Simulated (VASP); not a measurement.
# AlAs (F-43m) in VASP: single point with LDA

Aim: the single point of AlAs with LDA.

All numbers are computed with VASP 6.6.1; they aren't measurements. Logs are shortened: lines on timing, memory, paths and dates and some standing lists are left out, and cuts for length are marked.

## 1. The cell of the first run

The structure is cubic, space group F-43m (No. 216). Conventional cell: a = 5.661 Å, b = 5.661 Å, c = 5.661 Å, α = 90.00°, β = 90.00°, γ = 90.00°. Within 3.2 Å of Al (site symmetry -43m) lie 4 As at 2.45 Å. Within 3.2 Å of As (site symmetry -43m) lie 4 Al at 2.45 Å.

## 2. Single point, LDA

INCAR

```
PREC = Accurate
ENCUT = 500
EDIFF = 1E-6
ISMEAR = 0
SIGMA = 0.01
LREAL = F
LASPH = T
NELM = 120
ALGO = Normal
ISIF = 2
LWAVE = F
LCHARG = F
GGA = CA
NBANDS = 11
GGA_COMPAT = F
```

KPOINTS

```
Automatic mesh
0
Gamma
  7 7 7
```

POSCAR

```
AlAs
1.0
    0.0000000000      2.8304000000      2.8304000000
    2.8304000000      0.0000000000      2.8304000000
    2.8304000000      2.8304000000      0.0000000000
Al As
1 1
Direct
    0.0000000000      0.0000000000      0.0000000000
    0.2500000000      0.2500000000      0.2500000000
```

Potentials or basis: VASP PAW LDA potentials, release 64 (Al, As).

Command:

```bash
$ cat potpaw_LDA.64/Al/POTCAR potpaw_LDA.64/As/POTCAR > POTCAR
$ mpirun -np 1 vasp_std > vasp.out
```

OUTCAR:

```text
PREC = Accurate
   ENCUT = 500
   EDIFF = 1E-6
   ISMEAR = 0
   LREAL = F
   LASPH = T
   NELM = 120
   ISIF = 2
   GGA = CA

 ion  position               nearest neighbor table
   1  0.000  0.000  0.000-   2 2.45   2 2.45   2 2.45   2 2.45
   2  0.250  0.250  0.250-   1 2.45   1 2.45   1 2.45   1 2.45

  LATTYP: Found a face centered cubic cell.
 ALAT       =     5.6608000000

  Lattice vectors:

 A1 = (   0.0000000000,   2.8304000000,   2.8304000000)
 A2 = (   2.8304000000,   0.0000000000,   2.8304000000)
 A3 = (   2.8304000000,   2.8304000000,   0.0000000000)

Analysis of symmetry for initial positions (statically):
=====================================================================
 Subroutine PRICEL returns:
 Original cell was already a primitive cell.

 Routine SETGRP: Setting up the symmetry group for a
 face centered cubic supercell.

 Subroutine GETGRP returns: Found 24 space group operations
 (whereof 24 operations were pure point group operations)
 out of a pool of 48 trial point group operations.

The static configuration has the point symmetry T_d .

Analysis of symmetry for dynamics (positions and initial velocities):
=====================================================================
 Subroutine PRICEL returns:
 Original cell was already a primitive cell.

 Routine SETGRP: Setting up the symmetry group for a
 face centered cubic supercell.

 Subroutine GETGRP returns: Found 24 space group operations
 (whereof 24 operations were pure point group operations)
 out of a pool of 48 trial point group operations.

The dynamic configuration has the point symmetry T_d .

 Subroutine INISYM returns: Found 24 space group operations
 (whereof 24 operations are pure point group operations),
 and found     1 'primitive' translations

----------------------------------------------------------------------------------------

                                     Primitive cell

  volume of cell :      45.3496

  direct lattice vectors                    reciprocal lattice vectors
     0.000000000  2.830400000  2.830400000    -0.176653477  0.176653477  0.176653477
     2.830400000  0.000000000  2.830400000     0.176653477 -0.176653477  0.176653477
     2.830400000  2.830400000  0.000000000     0.176653477  0.176653477 -0.176653477

  length of vectors
     4.002790067  4.002790067  4.002790067     0.305972797  0.305972797  0.305972797

  position of ions in fractional coordinates (direct lattice)
     0.000000000  0.000000000  0.000000000
     0.250000000  0.250000000  0.250000000

  ion indices of the primitive-cell ions
   primitive index   ion index
                 1           1
                 2           2
[... 78 lines left out ...]
   NELECT =       8.0000    total number of electrons
   NUPDOWN=      -1.0000    fix difference up-down
   EMIN   =  10.00;   EMAX   =-10.00  energy-range for DOS
   EFERMI =   0.00;   METHOD = LEGACY
   ISMEAR =     0;   SIGMA  =   0.01  broadening in eV -4-tet -1-fermi 0-gaus
   EFERMI_NEDOS =   21; number of points for ismear=-14 and -15
   IALGO  =     38    algorithm
   IMIX   =      4    mixing-type and parameters
     AMIX     =   0.40;   BMIX     =  1.00
     AMIX_MAG =   1.60;   BMIX_MAG =  1.00
  volume/ion in A,a.u.               =      22.67       153.02
  Fermi-wavevector in a.u.,A,eV,Ry     =   0.918150  1.735052 11.469706  0.843000
  Thomas-Fermi vector in A             =   2.043199
   LORBIT       =      0    0 simple, 1 ext, 2 COOP (PROOUT), +10 PAW based schemes
   GGA     = CA    functional components
   LHFCALC =     F    Hartree Fock is set to
   AEXX    =    0.0000 exact exchange contribution
   IVDW    =     0    specifies the selected vdW correction
   LEPSILON=     F    determine dielectric tensor
   LRPA    =     F    only Hartree local field effects (RPA)
 non-spin polarized calculation
 Gauss-broadening in eV      SIGMA  =   0.01
  energy-cutoff  :      500.00
  volume of cell :       45.35
 maximum number of plane-waves:      1173
 NGX is ok and might be reduce to    30
   NGX = 15   NGY = 15   NGZ = 15

 number of electron       8.0000000 magnetization

 Free energy of the ion-electron system (eV)
  ---------------------------------------------------
  ext. energy  EPLUGINS =         0.00000000
  ---------------------------------------------------
  free energy    TOTEN  =       -10.50963663 eV

  energy without entropy =      -10.50963663  energy(sigma->0) =      -10.50963663

 E-fermi :   3.8971     XC(G=0):  -9.2784

 val. band max:        3.7838090943   @ k =   0.0000   0.0000   0.0000
 cond. band min:       5.2320560186   @ k =   0.4286   0.4286   0.0000
 fundamental gap:      1.4482469243
 Fermi energy:         3.8971471896

 k-point     1 :       0.0000    0.0000    0.0000
  band No.  band energies     occupation
      1      -8.1106      2.00000
      2       3.7838      2.00000
      3       3.7838      2.00000
      4       3.7838      2.00000
      5       5.6664      0.00000
      6       8.0282      0.00000
      7       8.0282      0.00000
      8       8.0282      0.00000
      9      12.4091      0.00000
     10      12.8162      0.00000
     11      12.8162      0.00000
[... 253 lines left out ...]
 k-point    20 :      -0.2857    0.4286    0.1429
  band No.  band energies     occupation
      1      -6.1708      2.00000
      2      -1.3206      2.00000
      3       0.3745      2.00000
      4       1.4545      2.00000
      5       7.2123      0.00000
      6       9.2443      0.00000
      7      10.0257      0.00000
      8      10.5131      0.00000
      9      13.3264      0.00000
     10      14.7078      0.00000
     11      17.3590      0.00000

------------------------ aborting loop because EDIFF is reached ----------------------------------------

  FORCE on cell =-STRESS in cart. coord.  units (eV):
  Direction    XX          YY          ZZ          XY          YZ          ZX
  --------------------------------------------------------------------------------------
  -------------------------------------------------------------------------------------
  Total       -0.2552624     -0.2552624     -0.2552624      0.0000000      0.0000000      0.0000000
  in kB       -9.0182846     -9.0182846     -9.0182846      0.0000000      0.0000000      0.0000000
  external PRESSURE =      -9.0182846 kB  Pullay stress =       0.0000000 kB

 VOLUME and BASIS-vectors are now :
 -----------------------------------------------------------------------------
  energy-cutoff  :      500.00
  volume of cell :       45.35
      direct lattice vectors                 reciprocal lattice vectors
     0.000000000  2.830400000  2.830400000    -0.176653477  0.176653477  0.176653477
     2.830400000  0.000000000  2.830400000     0.176653477 -0.176653477  0.176653477
     2.830400000  2.830400000  0.000000000     0.176653477  0.176653477 -0.176653477

 POSITION                                       TOTAL-FORCE (eV/Angst)
 -----------------------------------------------------------------------------------
      0.00000      0.00000      0.00000        -0.000000     -0.000000      0.000000
      1.41520      1.41520      1.41520         0.000000      0.000000     -0.000000
 -----------------------------------------------------------------------------------
    total drift:                               -0.000000     -0.000000     -0.000000

  FREE ENERGIE OF THE ION-ELECTRON SYSTEM (eV)
  ---------------------------------------------------
  free  energy   TOTEN  =       -10.5096366335 eV

  energy  without entropy=      -10.5096366335  energy(sigma->0) =      -10.50963663
```

OSZICAR:

```text
N       E                     dE             d eps       ncg     rms          rms(c)
DAV:   1     0.116026433552E+02    0.11603E+02   -0.29265E+03   448   0.530E+02
DAV:   2    -0.988359669099E+01   -0.21486E+02   -0.20100E+02   549   0.858E+01
DAV:   3    -0.108203008612E+02   -0.93670E+00   -0.93535E+00   555   0.178E+01
DAV:   4    -0.108267605041E+02   -0.64596E-02   -0.64588E-02   502   0.179E+00
DAV:   5    -0.108268445678E+02   -0.84064E-04   -0.84063E-04   554   0.195E-01    0.336E+00
DAV:   6    -0.105698303075E+02    0.25701E+00   -0.41595E-01   481   0.230E+00    0.190E+00
DAV:   7    -0.105132724885E+02    0.56558E-01   -0.18613E-01   522   0.163E+00    0.658E-01
DAV:   8    -0.105096667826E+02    0.36057E-02   -0.13221E-02   488   0.527E-01    0.909E-02
DAV:   9    -0.105096237442E+02    0.43038E-04   -0.78171E-04   491   0.140E-01    0.404E-02
DAV:  10    -0.105096345389E+02   -0.10795E-04   -0.29235E-05   491   0.288E-02    0.138E-02
DAV:  11    -0.105096371284E+02   -0.25895E-05   -0.67538E-06   500   0.120E-02    0.703E-03
DAV:  12    -0.105096366335E+02    0.49492E-06   -0.17872E-06   282   0.524E-03
   1 F= -.10509637E+02 E0= -.10509637E+02  d E =-.804829E-60
```

stdout:

```text
POSCAR found type information on POSCAR AlAs
 POSCAR found :  2 types and       2 ions
 scaLAPACK will be used
 LDA part: xc-table for (Slater(with rela. corr.)+CA(PZ))
 , standard interpolation
 POSCAR, INCAR and KPOINTS ok, starting setup
 FFT: planning ... GRIDC
 FFT: planning ... GRID_SOFT
 FFT: planning ... GRID
 WAVECAR not read
 entering main loop
```

Wall time 8.1 s (1 thread of Intel Xeon 6975P-C, shared host); peak memory 0.15 GiB.

What came out:

| Item | Value |
| --- | --- |
| Free energy | -10.5096 eV |
| Pressure | -0.9 GPa |
| Band gap on the k mesh | 1.45 eV, indirect (least direct gap 1.88 eV) |

Levels at points of the mesh, in eV from the valence-band top:
| k point | band 2 | band 3 | band 4 | band 5 | band 6 | band 7 |
| --- | --- | --- | --- | --- | --- | --- |
| (0.00, 0.00, 0.00) | 0.00 | 0.00 | 0.00 | 1.88 | 4.24 | 4.24 |
